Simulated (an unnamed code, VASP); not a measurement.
Si5Ge: VASP beside the unnamed code

```xyz
6
Lattice="5.6821 0.0000 0.0000 0.0000 5.6821 0.0000 0.0000 0.0000 4.8641" Properties=species:S:1:pos:R:3 pbc="T T T"
Si    3.9943    1.6878    2.4320
Si    1.6878    3.9943    2.4320
Si    3.9943    3.9943    2.4320
Si    1.6878    1.6878    2.4320
Si    0.0000    0.0000    2.4320
Ge    0.0000    0.0000    0.0000
```

Alike in both runs: task relaxation of cell and atoms; functional PBE; k mesh 8 × 8 × 8; occupations gaussian, width 0.1 eV; no spin polarisation.

|  | VASP | unnamed code |
| --- | --- | --- |
| version | VASP 6.6.1 | unnamed code |
| potentials or method | VASP PAW PBE potentials, release 64 (Si, Ge_d) | scalar-relativistic, plane waves, PAW |
| plane-wave cutoff (eV) | 600 | 420 |
| valence electrons in the cell | 34 | 34 |

|  | VASP | unnamed code | unnamed code less VASP |
| --- | --- | --- | --- |
| gap on the k mesh at the Fermi level, each at its own relaxed structure (eV) | none | none | - |
| relaxed volume (Å³/atom) | 26.10 | 26.11 | +0.017 |
| relaxed length of the cell vector where the two differ most in proportion (Å) | 5.690 | 5.692 | +0.0015 |

A gap of «none» marks a metal or a gap that the smearing closes.

Time and hardware:

- unnamed code: 65 s of wall time on 1 thread of an Intel Xeon Platinum 8488C (Sapphire Rapids), started by `dft run input.yaml --threads 1 --pin off --max-ram 2560MiB --backend cpu --events-out ev --progress --plain --runs-dir out`.

Each run was timed once on a host shared with other jobs, which can slow it. The unnamed code's time covers its whole relaxation, of 4 steps. The unnamed code was a development build. These times show the scale of the cost.
